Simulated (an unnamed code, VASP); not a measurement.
One calculation of ZnF2, two programs

```xyz
6
Lattice="4.6732 0.0000 0.0000 0.0000 4.6732 0.0000 0.0000 0.0000 3.1128" Properties=species:S:1:pos:R:3 pbc="T T T"
Zn    2.3366    2.3366    1.5564
Zn    0.0000    0.0000    0.0000
F     3.7498    0.9234    1.5564
F     3.2600    3.2600    0.0000
F     0.9234    3.7498    1.5564
F     1.4132    1.4132    0.0000
```

Change from the starting cell: volume scaled by 0.98.

Alike in both runs: task single point; functional PBEsol; k mesh 6 × 6 × 9; occupations fermi-dirac, width 0.05 eV; no spin polarisation.

|  | VASP | unnamed code |
| --- | --- | --- |
| version | VASP 6.6.1 | unnamed code |
| potentials or method | VASP PAW PBE potentials, release 64 (Zn, F), cutoff 600 eV | all-electron LAPW, scalar-relativistic |

```tsv
	VASP	unnamed code	unnamed code less VASP
gap on the k mesh at the Fermi level (eV)	3.36	3.47	+0.108
least direct gap on the mesh (eV)	3.36	3.47	+0.108
pressure (GPa)	3.4	2.6	-0.79
traceless stress, the component that is largest in VASP (GPa)	0.23	0.02	-0.209
rms of the force components (eV/Å)	0.016	0.021	+0.0050
```

VASP's potentials were made for PBE, not for PBEsol. Atom by atom the forces differ by 0.005 eV/Å (rms over components). The unnamed code ran all-electron here, and VASP with PAW potentials.

Cost of the runs:

|  | VASP | unnamed code |
| --- | --- | --- |
| wall time | not given | 26 s |
| run on | 1 core | 4 threads |
| processor | Intel Xeon 6975P-C (Granite Rapids) | Intel Xeon Platinum 8375C (Ice Lake) |
| launch command | `mpirun -np 1 vasp_std > vasp.out` | `dft run input.yaml --threads 4 --pin off --max-ram 12288MiB --backend cpu --events-out ev --progress --plain --runs-dir out` |

Each time is that of a single run on a shared host, so it is rough. A time includes anything else that the run computed. The unnamed code was a development build. These times show the scale of the cost.
